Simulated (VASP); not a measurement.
A run of VASP 6.6.1:

Contents of POSCAR:

```
Hf
1.0
    3.1856369425      0.0000000000      0.0000000000
   -1.5928184712      2.7588425194      0.0000000000
    0.0000000000      0.0000000000      5.0251657180
Hf
2
Direct
    0.3333333333      0.6666666667      0.2500000000
    0.6666666667      0.3333333333      0.7500000000
```

File INCAR.step1:

```
SYSTEM = Hf
  PREC = Accurate
  ENCUT = 550
  ISMEAR = 0
  SIGMA = 0.1
  LREAL = .FALSE.
  LASPH = .TRUE.
  NELM = 120
  NBANDS = 17
  GGA = PE
  ALGO = Normal
  EDIFF = 1E-5
  LWAVE = .TRUE.
  LCHARG = .FALSE.
  GGA_COMPAT = .FALSE.
```

INCAR.step2

```
SYSTEM = Hf
  PREC = Accurate
  ENCUT = 550
  EDIFF = 1E-6
  ISMEAR = 0
  SIGMA = 0.1
  LREAL = .FALSE.
  LASPH = .TRUE.
  NELM = 120
  ALGO = Normal
  ISIF = 2
  LWAVE = .FALSE.
  LCHARG = .FALSE.
  METAGGA = R2SCAN
  LMIXTAU = .TRUE.
  LUSE_VDW = .TRUE.
  IVDW_NL = 2
  BPARAM = 11.95
  CPARAM = 0.0093
  NBANDS = 17
  ISTART = 1
  GGA_COMPAT = .FALSE.
```

Contents of KPOINTS:

```
Automatic mesh
0
G
  15 15 8
  0 0 0
```

Potentials or basis: VASP PAW PBE potentials, release 64 (Hf_pv).

Launch:

```console
$ cat potpaw_PBE.64/Hf_pv/POTCAR > POTCAR
$ cp INCAR.step1 INCAR
$ mpirun -np 1 vasp_std > vasp.out
$ cp INCAR.step2 INCAR
$ mpirun -np 1 vasp_std > vasp.out
```

Hardware: 1 thread of Intel(R) Xeon(R) Processor (Emerald Rapids), on a shared host.

Problem. Estimate the wall time of this run.

Solution. Wall time 4.4 min on 1 thread of Intel(R) Xeon(R) Processor (Emerald Rapids), with other jobs on the host, peak memory 0.34 GiB. Counts: k points 135.
